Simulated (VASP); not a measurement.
# VMo2S4 (C2/m) in VASP: single point with LDA+U

Aim: the single point of VMo2S4 with LDA+U.

Everything below comes from runs of VASP 6.6.1. Logs are shortened: lines on timing, memory, paths and dates and some standing lists are left out, and cuts for length are marked.

### Step 1. The cell of the first run

The structure is monoclinic, space group C2/m (No. 12). The conventional cell has a = 12.827 Å, b = 3.236 Å, c = 5.949 Å, α = 90.00°, β = 114.68°, γ = 90.00°. V (site symmetry 2/m) has 6 S at 2.40 to 2.44 Å and 2 Mo at 3.02 Å and 2 V at 3.24 Å within 3.3 Å. Mo (site symmetry m) has 6 S at 2.38 to 2.62 Å and 2 Mo at 2.84 Å and 1 V at 3.02 Å within 3.1 Å. Within 3.7 Å of S (site symmetry m) lie 2 V at 2.40 Å and 3 Mo at 2.55 to 2.62 Å and 12 S at 3.24 to 3.67 Å. Within 3.1 Å of S (site symmetry m) lie 3 Mo at 2.38 to 2.39 Å and 1 V at 2.44 Å and 1 S at 3.03 Å.

### Step 2. Single point, LDA+U

Input file INCAR:

```
SYSTEM = VMo2S4
ALGO = Normal
EDIFF = 1E-6
ENCUT = 520
ISIF = 2
ISMEAR = 0
LASPH = .TRUE.
LCHARG = .FALSE.
LDAU = .TRUE.
LDAUJ = 0 0 0
LDAUL = 2 2 -1
LDAUPRINT = 1
LDAUTYPE = 2
LDAUU = 8 8 0
LMAXMIX = 4
LREAL = .FALSE.
LWAVE = .FALSE.
NBANDS = 42
NELM = 150
PREC = Accurate
SIGMA = 0.05
```

Input file KPOINTS:

```
k-points
0
G
  6 6 4
  0 0 0
```

Input file POSCAR:

```
VMo2S4
1.0
    6.4134742100     -1.6179999600      0.0000000000
    6.4134742100      1.6179999600      0.0000000000
   -2.4843052300      0.0000000000      5.4054441900
V Mo S
1 2 4
Direct
    0.0000000000      0.0000000000      0.0000000000
    0.7439000000      0.7439000000      0.6904000000
    0.2561000000      0.2561000000      0.3096000000
    0.6325000000      0.6325000000      0.9726000000
    0.3675000000      0.3675000000      0.0274000000
    0.1062000000      0.1062000000      0.4493000000
    0.8938000000      0.8938000000      0.5507000000
```

Potentials or basis: VASP PAW LDA potentials, release 64 (V_sv, Mo_sv, S).

Command:

```
$ cat potpaw_LDA.64/V_sv/POTCAR potpaw_LDA.64/Mo_sv/POTCAR potpaw_LDA.64/S/POTCAR > POTCAR
$ mpirun -np 1 vasp_std > vasp.out
```

OUTCAR:

```text
SYSTEM = VMo2S4
   EDIFF = 1E-6
   ENCUT = 520
   ISIF = 2
   ISMEAR = 0
   LASPH = .TRUE.
   LREAL = .FALSE.
   NELM = 150
   PREC = Accurate

 ion  position               nearest neighbor table
   1  0.000  0.000  0.000-   4 2.40   4 2.40   5 2.40   5 2.40   6 2.44   7 2.44   2 3.02   3 3.02

   2  0.744  0.744  0.690-   6 2.38   6 2.38   7 2.39   5 2.55   5 2.55   4 2.62   3 2.84   3 2.84
                             1 3.02
   3  0.256  0.256  0.310-   7 2.38   7 2.38   6 2.39   4 2.55   4 2.55   5 2.62   2 2.84   2 2.84
                             1 3.02
   4  0.633  0.633  0.973-   1 2.40   1 2.40   3 2.55   3 2.55   2 2.62
   5  0.367  0.367  0.027-   1 2.40   1 2.40   2 2.55   2 2.55   3 2.62
   6  0.106  0.106  0.449-   2 2.38   2 2.38   3 2.39   1 2.44
   7  0.894  0.894  0.551-   3 2.38   3 2.38   2 2.39   1 2.44

  LATTYP: Found a base centered monoclinic cell.
 ALAT       =    12.8269484200
 B/A-ratio  =     0.2522813544
 C/A-ratio  =     0.4637891779
 COS(beta)  =    -0.4176004853

  Lattice vectors:

 A1 = (   6.4134742100,  -1.6179999600,   0.0000000000)
 A2 = (   6.4134742100,   1.6179999600,   0.0000000000)
 A3 = (  -2.4843052300,   0.0000000000,   5.4054441900)

Analysis of symmetry for initial positions (statically):
=====================================================================
 Subroutine PRICEL returns:
 Original cell was already a primitive cell.

 Routine SETGRP: Setting up the symmetry group for a
 base centered monoclinic supercell.

 Subroutine GETGRP returns: Found  4 space group operations
 (whereof  4 operations were pure point group operations)
 out of a pool of  4 trial point group operations.

The static configuration has the point symmetry C_2h.

Analysis of symmetry for dynamics (positions and initial velocities):
=====================================================================
 Subroutine PRICEL returns:
 Original cell was already a primitive cell.

 Routine SETGRP: Setting up the symmetry group for a
 base centered monoclinic supercell.

 Subroutine GETGRP returns: Found  4 space group operations
 (whereof  4 operations were pure point group operations)
 out of a pool of  4 trial point group operations.

The dynamic configuration has the point symmetry C_2h.

 Subroutine INISYM returns: Found  4 space group operations
 (whereof  4 operations are pure point group operations),
 and found     1 'primitive' translations

----------------------------------------------------------------------------------------

                                     Primitive cell

  volume of cell :     112.1846

  direct lattice vectors                    reciprocal lattice vectors
     6.413474210 -1.617999960  0.000000000     0.077960865 -0.309023493  0.035830281
     6.413474210  1.617999960  0.000000000     0.077960865  0.309023493  0.035830281
    -2.484305230  0.000000000  5.405444190     0.000000000  0.000000000  0.184998673

  length of vectors
     6.614421767  6.614421767  5.948999863     0.320713618  0.320713618  0.184998673

  position of ions in fractional coordinates (direct lattice)
     0.000000000  0.000000000  0.000000000
     0.743900000  0.743900000  0.690400000
     0.256100000  0.256100000  0.309600000
     0.632500000  0.632500000  0.972600000
     0.367500000  0.367500000  0.027400000
     0.106200000  0.106200000  0.449300000
     0.893800000  0.893800000  0.550700000

  ion indices of the primitive-cell ions
   primitive index   ion index
[... 59 lines left out ...]
 -0.166667  0.166667  0.250000      4.000000
 [... further k-points ...]
   k-points           NKPTS =     47   k-points in BZ     NKDIM =     47   number of bands    NBANDS=     42
   number of dos      NEDOS =    301   number of ions     NIONS =      7
   total plane-waves  NPLWV = 120000
   dimension x,y,z NGX =    50 NGY =   50 NGZ =   48
   dimension x,y,z NGXF=   100 NGYF=  100 NGZF=   96
   ions per type =               1   2   4
   NGX,Y,Z   is equivalent  to a cutoff of  12.57, 12.57, 13.41 a.u.
   NGXF,Y,Z  is equivalent  to a cutoff of  25.13, 25.13, 26.83 a.u.
 SYSTEM =  VMo2S4
   PREC   = accura    normal or accurate (medium, high low for compatibility)
   ISTART =      0    job   : 0-new  1-cont  2-samecut
   ICHARG =      2    charge: 1-file 2-atom 10-const
   ISPIN  =      1    spin polarized calculation?
   LNONCOLLINEAR =      F non collinear calculations
   LSORBIT =      F    spin-orbit coupling
   LASPH  =      T    aspherical Exc in radial PAW
   ENCUT  =  520.0 eV  38.22 Ry    6.18 a.u.  12.30 12.30 11.06*2*pi/ulx,y,z
   NELM   =    150;   NELMIN=  2; NELMDL= -5     # of ELM steps
   EDIFF  = 0.1E-05   stopping-criterion for ELM
   LREAL  =      F    real-space projection
   EDIFFG = 0.1E-04   stopping-criterion for IOM
   NSW    =      0    number of steps for IOM
   IBRION =     -1    ionic relax: 0-MD 1-quasi-New 2-CG
   NFREE  =      0    steps in history (QN), initial steepest desc. (CG)
   ISIF   =      2    stress and relaxation
   ISYM   =      2    0-nonsym 1-usesym 2-fastsym
   POTIM  = 0.5000    time-step for ionic-motion
   TEBEG  =    0.0;   TEEND  =   0.0 temperature during run
   PSTRESS=    0.0 pullay stress
   NELECT =      65.0000    total number of electrons
   NUPDOWN=      -1.0000    fix difference up-down
   EMIN   =  10.00;   EMAX   =-10.00  energy-range for DOS
   EFERMI =   0.00;   METHOD = LEGACY
   ISMEAR =     0;   SIGMA  =   0.05  broadening in eV -4-tet -1-fermi 0-gaus
   EFERMI_NEDOS =   21; number of points for ismear=-14 and -15
   IALGO  =     38    algorithm
   IMIX   =      4    mixing-type and parameters
     AMIX     =   0.40;   BMIX     =  1.00
     AMIX_MAG =   1.60;   BMIX_MAG =  1.00
  volume/ion in A,a.u.               =      16.03       108.15
  Fermi-wavevector in a.u.,A,eV,Ry     =   1.364797  2.579093 25.343192  1.862672
  Thomas-Fermi vector in A             =   2.491082
   LORBIT       =      0    0 simple, 1 ext, 2 COOP (PROOUT), +10 PAW based schemes
 LDA+U is selected, type is set to LDAUTYPE =  2
   angular momentum for each species LDAUL =     2    2   -1
   U (eV)           for each species LDAUU =   8.0  8.0  0.0
   J (eV)           for each species LDAUJ =   0.0  0.0  0.0
   GGA     = CA    functional components
   LHFCALC =     F    Hartree Fock is set to
   AEXX    =    0.0000 exact exchange contribution
   IVDW    =     0    specifies the selected vdW correction
   LEPSILON=     F    determine dielectric tensor
   LRPA    =     F    only Hartree local field effects (RPA)
 non-spin polarized calculation
 Gauss-broadening in eV      SIGMA  =   0.05
  energy-cutoff  :      520.00
  volume of cell :      112.18
 maximum number of plane-waves:      3042
 NGX is ok and might be reduce to    50
   NGX = 25   NGY = 25   NGZ = 23

atom =   1  type =  1  l = 2

 onsite density matrix

spin component  1
[... 83 lines left out ...]
  o =  0.2272  v =  0.0000  0.0000 -0.0257 -0.7157  0.6979  0.0000  0.0000  0.0000  0.0000  0.0000      0.0000  0.0000  0.0000  0.0000  0.0000  0.0000  0.0000  0.0000  0.0000  0.0000
  o =  0.2272  v =  0.0000  0.0000  0.0000  0.0000  0.0000  0.0000  0.0000 -0.0257 -0.7157  0.6979      0.0000  0.0000  0.0000  0.0000  0.0000  0.0000  0.0000  0.0000  0.0000  0.0000
  o =  0.2551  v =  0.0000  0.0000  0.0000  0.0000  0.0000  0.4032  0.9151  0.0000  0.0000 -0.0000      0.0000  0.0000  0.0000  0.0000  0.0000  0.0000  0.0000  0.0000  0.0000  0.0000
  o =  0.2551  v =  0.4032  0.9151  0.0000  0.0000 -0.0000  0.0000  0.0000  0.0000  0.0000  0.0000      0.0000  0.0000  0.0000  0.0000  0.0000  0.0000  0.0000  0.0000  0.0000  0.0000
  o =  0.3521  v =  0.0000  0.0000  0.0000  0.0000  0.0000  0.0000 -0.0000 -0.0199  0.6984  0.7154      0.0000  0.0000  0.0000  0.0000  0.0000  0.0000  0.0000  0.0000  0.0000  0.0000
  o =  0.3521  v =  0.0000 -0.0000 -0.0199  0.6984  0.7154  0.0000  0.0000  0.0000  0.0000  0.0000      0.0000  0.0000  0.0000  0.0000  0.0000  0.0000  0.0000  0.0000  0.0000  0.0000
  o =  0.4696  v = -0.9151  0.4032  0.0000  0.0000 -0.0000  0.0000  0.0000  0.0000  0.0000  0.0000      0.0000  0.0000  0.0000  0.0000  0.0000  0.0000  0.0000  0.0000  0.0000  0.0000
  o =  0.4696  v =  0.0000  0.0000  0.0000  0.0000  0.0000 -0.9151  0.4032  0.0000  0.0000 -0.0000      0.0000  0.0000  0.0000  0.0000  0.0000  0.0000  0.0000  0.0000  0.0000  0.0000
  o =  0.6669  v =  0.0000 -0.0000  0.9995 -0.0045  0.0321  0.0000  0.0000  0.0000  0.0000  0.0000      0.0000  0.0000  0.0000  0.0000  0.0000  0.0000  0.0000  0.0000  0.0000  0.0000
  o =  0.6669  v =  0.0000  0.0000  0.0000  0.0000  0.0000  0.0000 -0.0000  0.9995 -0.0045  0.0321      0.0000  0.0000  0.0000  0.0000  0.0000  0.0000  0.0000  0.0000  0.0000  0.0000

 number of electron      64.9999993 magnetization

 Free energy of the ion-electron system (eV)
  ---------------------------------------------------
  ext. energy  EPLUGINS =         0.00000000
  ---------------------------------------------------
  free energy    TOTEN  =       -33.40358958 eV

  energy without entropy =      -33.40129408  energy(sigma->0) =      -33.40244183

 E-fermi :   9.3564     XC(G=0): -11.8010

 val. band max:        9.3494787557   @ k =  -0.1667   0.1667   0.0000
 cond. band min:       9.3574000096   @ k =  -0.3333   0.3333   0.5000
 fundamental gap:      0.0079212540
 Fermi energy:         9.3564057074

 k-point     1 :       0.0000    0.0000    0.0000
  band No.  band energies     occupation
      1     -55.5255      2.00000
      2     -52.2599      2.00000
      3     -52.1837      2.00000
      4     -30.7001      2.00000
      5     -29.6144      2.00000
      6     -29.0257      2.00000
[... 1069 lines left out ...]
     41      13.0893      0.00000
     42      13.3274      0.00000

 [... further k-points ...]

------------------------ aborting loop because EDIFF is reached ----------------------------------------

  FORCE on cell =-STRESS in cart. coord.  units (eV):
  Direction    XX          YY          ZZ          XY          YZ          ZX
  --------------------------------------------------------------------------------------
  -------------------------------------------------------------------------------------
  Total        4.3882920      5.6045401      2.1866527      0.0000000      0.0000000      1.8744172
  in kB       62.6718991     80.0418868     31.2289335      0.0000000      0.0000000     26.7697065
  external PRESSURE =      57.9809065 kB  Pullay stress =       0.0000000 kB

 VOLUME and BASIS-vectors are now :
 -----------------------------------------------------------------------------
  energy-cutoff  :      520.00
  volume of cell :      112.18
      direct lattice vectors                 reciprocal lattice vectors
     6.413474210 -1.617999960  0.000000000     0.077960865 -0.309023493  0.035830281
     6.413474210  1.617999960  0.000000000     0.077960865  0.309023493  0.035830281
    -2.484305230  0.000000000  5.405444190     0.000000000  0.000000000  0.184998673

 POSITION                                       TOTAL-FORCE (eV/Angst)
 -----------------------------------------------------------------------------------
      0.00000      0.00000      0.00000        -0.000000      0.000000      0.000000
      7.82680      0.00000      3.73192        -0.378552      0.000000      0.238614
      2.51584      0.00000      1.67353         0.378552      0.000000     -0.238614
      5.69681      0.00000      5.25734         0.790189      0.000000     -0.116870
      4.64583      0.00000      0.14811        -0.790189      0.000000      0.116870
      0.24602      0.00000      2.42867        -0.591489      0.000000     -0.480867
     10.09662      0.00000      2.97678         0.591489      0.000000      0.480867
 -----------------------------------------------------------------------------------
    total drift:                               -0.000000     -0.000000      0.000000

  FREE ENERGIE OF THE ION-ELECTRON SYSTEM (eV)
  ---------------------------------------------------
  free  energy   TOTEN  =       -33.4035895772 eV

  energy  without entropy=      -33.4012940849  energy(sigma->0) =      -33.40244183
```

Run time: 29 min. Hardware: 1 thread of AMD EPYC 7R43 (Zen 3), shared host; peak memory 0.41 GiB.

Results:

```yaml
Free_energy: -33.4036 eV
Pressure: 5.8 GPa
Largest_force: 0.799 eV/Å
Band_gap_on_the_k_mesh: zero (an odd number of electrons rules out a gap without spin polarisation)
```

Forces in eV/Å, atoms in the order of the input:
```
V    0.000  0.000  0.000
Mo  -0.379  0.000  0.239
Mo   0.379  0.000 -0.239
S    0.790  0.000 -0.117
S   -0.790  0.000  0.117
S   -0.591  0.000 -0.481
S    0.591  0.000  0.481
```

Eigenvalues of the final occupation matrices:
```csv
site,spin,trace,eigenvalues
site 1 d,1,1.50,0.04 0.11 0.18 0.31 0.86
site 1 d,2,1.50,0.04 0.11 0.18 0.31 0.86
site 2 d,1,1.97,0.23 0.26 0.35 0.47 0.67
site 2 d,2,1.97,0.23 0.26 0.35 0.47 0.67
site 3 d,1,1.97,0.23 0.26 0.35 0.47 0.67
site 3 d,2,1.97,0.23 0.26 0.35 0.47 0.67
```

Caveat: the cell stands under pressure; the run has no spin polarisation; U without spin polarisation on a metal has little footing.
